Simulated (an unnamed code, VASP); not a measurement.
# One calculation of ScGaTeSe2, two programs

```xyz
5
Lattice="5.3376 0.0000 0.0000 -2.6688 4.6225 0.0000 0.0000 0.0000 5.9584" Properties=species:S:1:pos:R:3 pbc="T T T"
Sc    0.0000    3.0817    0.0000
Ga    0.0000    0.0000    0.0000
Te    0.0000    3.0817    2.9792
Se    2.6688    1.5408    1.8711
Se    2.6688    1.5408    4.0873
```

Alike in both runs: task relaxation of cell and atoms; functional PBE; k mesh 6 × 6 × 4; occupations gaussian, width 0.1 eV; no spin polarisation.

|  | VASP | unnamed code |
| --- | --- | --- |
| version | VASP 6.6.1 | unnamed code |
| potentials or method | VASP PAW PBE potentials, release 64 (Sc_sv, Ga_d, Te, Se) | scalar-relativistic, plane waves, PAW |
| plane-wave cutoff (eV) | 600 | 420 |
| valence electrons in the cell | 42 | 72 |

VASP gave:

```
gap on the k mesh at the Fermi level, each at its own relaxed structure (eV)  : none
relaxed volume (Å³/atom)                                                      : 25.61
relaxed length of the cell vector where the two differ most in proportion (Å) : 5.131
```

**Question.** What did the unnamed code give for the same quantities?

**Answer.** gap on the k mesh at the Fermi level, each at its own relaxed structure (eV): none; relaxed volume (Å³/atom): 25.60; relaxed length of the cell vector where the two differ most in proportion (Å): 5.129.

A gap of «none» marks a metal or a gap that the smearing closes. VASP's potentials hold 42 valence electrons a cell and the unnamed code's 72, so a difference there can come from the potentials and not from the codes.

Spin-orbit coupling is off throughout.

How long it took:

- unnamed code: 124 s of wall time on 1 thread of an Intel Xeon at 2.7 GHz, started by `dft run input.yaml --threads 1 --pin off --max-ram 2560MiB --backend cpu --events-out ev --progress --plain --runs-dir out`.

Each run was timed once on a host shared with other jobs, which can slow it. The unnamed code's time covers its whole relaxation, of 8 steps. The unnamed code was a development build.
